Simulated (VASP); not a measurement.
MoSe2: single point with PBE+D3(BJ)

System: MoSe2, a slab with vacuum.

```
Se Mo
1.0
     3.15100    0.00000    0.00000
    -1.57550    2.72885    0.00000
     0.00000    0.00000   32.68329
Se Mo
2 1
Direct
  0.33333 0.66667 0.44874
  0.33333 0.66667 0.55124
  0.00000 0.00000 0.49999
```

- Program: VASP 6.6.1
- Task: single point
- Functional: PBE
- Dispersion: D3(BJ)
- Potentials or basis: VASP PAW PBE potentials, release 64 (Se, Mo_sv)
- Cutoff: 400 eV
- k mesh: 9 × 9 × 1
- Occupations: gaussian, width 0.02 eV
- Spin: no spin polarisation
- Dipole correction: yes
- Further INCAR settings: ALGO = Normal; EDIFF = 1e-06; NBANDS = 20; NELMDL = -8

| Quantity | Value |
| --- | --- |
| Largest force | 0.936 eV/Å |
| Band gap on the k mesh | 1.62 eV (least direct gap 1.96 eV) |
| Dispersion energy per atom | -0.378 eV |

Forces on the atoms (eV/Å):
```
Se   0.000  0.000 -0.936
Se   0.000  0.000  0.936
Mo   0.000  0.000  0.000
```

Levels at points of the mesh, in eV from the valence-band top:
| k point | band 10 | band 11 | band 12 | band 13 | band 14 | band 15 | band 16 | band 17 |
| --- | --- | --- | --- | --- | --- | --- | --- | --- |
| (0.00, 0.00, 0.00) | -2.06 | -0.93 | -0.93 | -0.71 | 3.37 | 3.37 | 3.62 | 3.62 |

It took 2.7 min on 1 thread of Intel Xeon 8259CL (shared host), peak memory 0.35 GiB.
